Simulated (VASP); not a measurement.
Write the native input for VASP 6.6.1 that does the following.

* Task: single point
* Functional: revPBE
* Potentials or basis: VASP PAW PBE potentials, release 64 (Si, C)
* Cutoff: 600 eV
* k mesh: 12 × 12 × 4
* Occupations: gaussian, width 0.01 eV
* Spin: no spin polarisation
* Dipole correction: no
* Further INCAR settings: ALGO = Normal; EDIFF = 1e-06; NBANDS = 16

The structure of SiC lies in POSCAR:

```
SiC
1.0
    3.0760000000      0.0000000000      0.0000000000
   -1.5380000000      2.6638941420      0.0000000000
    0.0000000000      0.0000000000      5.0480000000
Si C
2 2
Direct
    0.3333333333      0.6666666667      0.0000000000
    0.6666666667      0.3333333333      0.5000000000
    0.3333333333      0.6666666667      0.3850000000
    0.6666666667      0.3333333333      0.8850000000
```

The input as run:

INCAR

```
SYSTEM = SiC
PREC     = Accurate       ! precision mode
ENCUT    = 600            ! plane-wave cutoff, eV
EDIFF    = 1E-6           ! SCF threshold, eV
ISMEAR   = 0              ! smearing method
SIGMA    = 0.01           ! smearing width, eV
LREAL    = .FALSE.        ! projectors in reciprocal space
LASPH    = .TRUE.         ! aspherical terms in the spheres
NELM     = 120            ! most SCF steps
ALGO     = Normal         ! electronic algorithm
ISIF     = 2              ! what is computed and relaxed
LWAVE    = .FALSE.        ! write WAVECAR
LCHARG   = .TRUE.         ! write CHGCAR
GGA      = RE             ! functional
LELF     = .TRUE.         ! ELF
LVHAR    = .TRUE.       
NBANDS   = 16             ! bands
GGA_COMPAT= .FALSE.
```

KPOINTS

```
regular mesh
0
G
  12 12 4
  0 0 0
```

Potentials or basis: VASP PAW PBE potentials, release 64 (Si, C).

Launch:

```bash
$ cat potpaw_PBE.64/Si/POTCAR potpaw_PBE.64/C/POTCAR > POTCAR
$ mpirun -np 1 vasp_std > vasp.out
```

It gave:

```
Pressure               : 5.6 GPa
Largest force          : 0.756 eV/Å
Band gap on the k mesh : 2.35 eV (least direct gap 4.10 eV)
```

Caveat: the stress differs along the axes, from 2 to 7 GPa; the PAW data sets were made with another functional, which shifts forces and pressure a little.

It took 21 s on 1 thread of Intel Xeon 8481C (shared host), peak memory 0.19 GiB.
